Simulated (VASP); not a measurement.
Input of a VASP 6.6.1 run:

The input POSCAR:

```
Ca
1.0
    3.9377488677      0.0000000000      0.0000000000
    0.0000000000      3.9377488677      0.0000000000
    0.0000000000      0.0000000000     23.3532267810
Ca
4
Direct
    0.5000000000      0.5000000000      0.3211547625
    0.0000000000      0.0000000000      0.4403849208
    0.5000000000      0.5000000000      0.5596150792
    0.0000000000      0.0000000000      0.6788452375
```

Contents of INCAR.step1:

```
ALGO     = Normal         # electronic algorithm
DIPOL    = 0.5 0.5 0.500
EDIFF    = 1E-4           # SCF threshold, eV
ENCUT    = 520            # plane-wave cutoff, eV
GGA      = PE             # functional
IDIPOL   = 3            
ISMEAR   = 0              # smearing method
LASPH    = True           # aspherical terms in the spheres
LCHARG   = False          # write CHGCAR
LDIPOL   = True         
LREAL    = False          # projectors in reciprocal space
LWAVE    = True           # write WAVECAR
NBANDS   = 28             # bands
NELM     = 100            # most SCF steps
PREC     = Accurate       # precision mode
SIGMA    = 0.1            # smearing width, eV
```

INCAR.step2

```
ALGO     = Normal         # electronic algorithm
DIPOL    = 0.5 0.5 0.500
EDIFF    = 1E-7           # SCF threshold, eV
ENCUT    = 520            # plane-wave cutoff, eV
IDIPOL   = 3            
ISIF     = 2              # what is computed and relaxed
ISMEAR   = 0              # smearing method
ISTART   = 1            
LASPH    = True           # aspherical terms in the spheres
LCHARG   = False          # write CHGCAR
LDIPOL   = True         
LMIXTAU  = True         
LREAL    = False          # projectors in reciprocal space
LWAVE    = False          # write WAVECAR
METAGGA  = R2SCAN         # meta-GGA
NBANDS   = 28             # bands
NELM     = 100            # most SCF steps
PREC     = Accurate       # precision mode
SIGMA    = 0.1            # smearing width, eV
```

The input KPOINTS:

```
k-points
0
Gamma
  9 9 1
```

Potentials or basis: VASP PAW PBE potentials, release 64 (Ca_sv).

The run is started by

```sh
$ cat potpaw_PBE.64/Ca_sv/POTCAR > POTCAR
$ cp INCAR.step1 INCAR
$ mpirun -np 1 vasp_std > vasp.out
$ cp INCAR.step2 INCAR
$ mpirun -np 1 vasp_std > vasp.out
```

Estimate the largest force.

0.091 eV/Å.

Predict the band gap on the k mesh.

zero (bands 20 and 21 overlap by 0.39 eV).

Forces on the atoms (eV/Å):
```
Ca   0.000  0.000  0.070
Ca   0.000  0.000 -0.091
Ca   0.000  0.000  0.091
Ca   0.000  0.000 -0.070
```

Caveat: the PAW data sets were made with another functional, which shifts forces and pressure a little.

Cost: the r2SCAN single point behind this (4 atoms in its input) took 24 min (wall time) on one MPI rank of Intel Xeon Platinum 8488C (Sapphire Rapids). The host was shared with other jobs.
